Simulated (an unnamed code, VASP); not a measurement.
# Two plane-wave programs on Sr

```
CELL_PARAMETERS angstrom
0.00000 3.10320 3.04235
3.10320 0.00000 3.04235
3.10320 3.10320 0.00000
ATOMIC_POSITIONS crystal
Sr 0.00000 0.00000 0.00000
```

Change from the starting cell: x and y stretched by +2 %, z held, PAW files.

Alike in both runs: task electric field gradients; functional PBE; k mesh 10 × 10 × 10; occupations fermi-dirac, width 0.08 eV; no spin polarisation.

|  | VASP | unnamed code |
| --- | --- | --- |
| version | VASP 6.6.1 | unnamed code |
| potentials or method | VASP PAW PBE potentials, release 64 (Sr_sv) | PAW with the unnamed code's default frozen-core files, scalar-relativistic |
| plane-wave cutoff (eV) | 520 | 420 |
| valence electrons in the cell | 10 | 10 |

|  | VASP | unnamed code | unnamed code less VASP |
| --- | --- | --- | --- |
| pressure (GPa) | -0.7 | -0.7 | 0.00 |
| traceless stress, the component that is largest in VASP (GPa) | 0.06 | 0.06 | 0.000 |
| size of Vzz on the site where it differs most (V/Å²) | 0.3 | 0.3 | -0.03 |

The functional is the same, so the differences come from potentials, cutoffs and numerics.

Run times:

- unnamed code: 4.7 s of wall time on 1 thread of an Arm Neoverse V1, started by `dft run input.yaml --threads 1 --pin off --max-ram 2048MiB --backend cpu --events-out ev --progress --plain --runs-dir out`.

Each run was timed once on a shared host, so it is rough. A time includes anything else that the run computed. The unnamed code was a development build.
